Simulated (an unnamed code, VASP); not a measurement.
Ni in VASP and in the unnamed code

Contents of INCAR:

```
ALGO = Fast
EDIFF = 1E-6
EDIFFG = -0.01
ENCUT = 600
GGA = CA
IBRION = 2
ISIF = 3
ISMEAR = 1
ISPIN = 2
LASPH = True
LCHARG = False
LMAXMIX = 4
LORBIT = 11
LREAL = False
LWAVE = False
MAGMOM = 0.7
NELM = 150
NSW = 80
PREC = Accurate
SIGMA = 0.1
```

KPOINTS

```
k-points
0
Gamma
  24 24 24
```

The input POSCAR:

```
Ni
1.0
    0.0000000000      1.7619350000      1.7619350000
    1.7619350000      0.0000000000      1.7619350000
    1.7619350000      1.7619350000      0.0000000000
Ni
1
Direct
    0.0000000000      0.0000000000      0.0000000000
```

Input for the unnamed code:

```yaml
crystal:
  lattice:
    - [0.0, 1.761935, 1.761935]
    - [1.761935, 0.0, 1.761935]
    - [1.761935, 1.761935, 0.0]
  atoms:
    - { symbol: Ni, position: [0.0, 0.0, 0.0], spin: 0.7 }
magnetization:
  spin_polarized: true
scf:
  occupations: { method: methfessel_paxton, width: 0.1 }
output:
  forces: true
  stress: true
  eigenvalues: true
  populations: true
  write_density: true
  write_potential: true
  elf: true
  volumetric_format: npy
kpoints:
  mp_grid: { grid: [24, 24, 24] }
hamiltonian:
  xc: lda
relax:
  f_tol: 0.01
  adjacent_minimum: "off"
  cell: { stress_tol: 0.05 }
```

Alike in both runs: task relaxation of cell and atoms; functional LDA; k mesh 24 × 24 × 24; occupations methfessel-paxton of order 1, width 0.1 eV; collinear spin.

|  | VASP | unnamed code |
| --- | --- | --- |
| version | VASP 6.6.1 | unnamed code |
| potentials or method | VASP PAW LDA potentials, release 64 (Ni) | scalar-relativistic, plane waves, PAW |
| plane-wave cutoff (eV) | 600 | 420 |
| valence electrons in the cell | 10 | 18 |

|  | VASP | unnamed code | unnamed code less VASP |
| --- | --- | --- | --- |
| gap on the k mesh at the Fermi level, each at its own relaxed structure (eV) | none | none | - |
| net moment per atom (μB) | 0.55 | 0.57 | +0.021 |
| size of the moment on the site where the two differ most (μB) | 0.55 | 0.60 | +0.047 |
| relaxed volume (Å³/atom) | 10.01 | 10.02 | +0.012 |
| relaxed length of the cell vector where the two differ most in proportion (Å) | 2.419 | 2.420 | +0.0010 |

LDA's correlation is that of Perdew and Zunger in VASP and of Perdew and Wang (1992) in the unnamed code. Site moments also hang on the region over which each program counts them. A gap of «none» marks a metal or a gap that the smearing closes. VASP's potentials hold 10 valence electrons a cell and the unnamed code's 18, so a difference there can come from the potentials and not from the codes.

Cost of the runs:

|  | VASP | unnamed code |
| --- | --- | --- |
| wall time | not given | 47 s |
| run on | 1 core | 1 thread |
| processor | Intel Xeon 8259CL | Intel Xeon Platinum 8488C (Sapphire Rapids) |
| launch command | `mpirun -np 1 vasp_std > vasp.out` | `dft run input.yaml --threads 1 --pin off --max-ram 3072MiB --backend cpu --events-out ev --progress --plain --runs-dir out` |

Each run was timed once on a shared host, so it is rough. The unnamed code's time covers its whole relaxation, of 6 steps. The unnamed code was a development build.
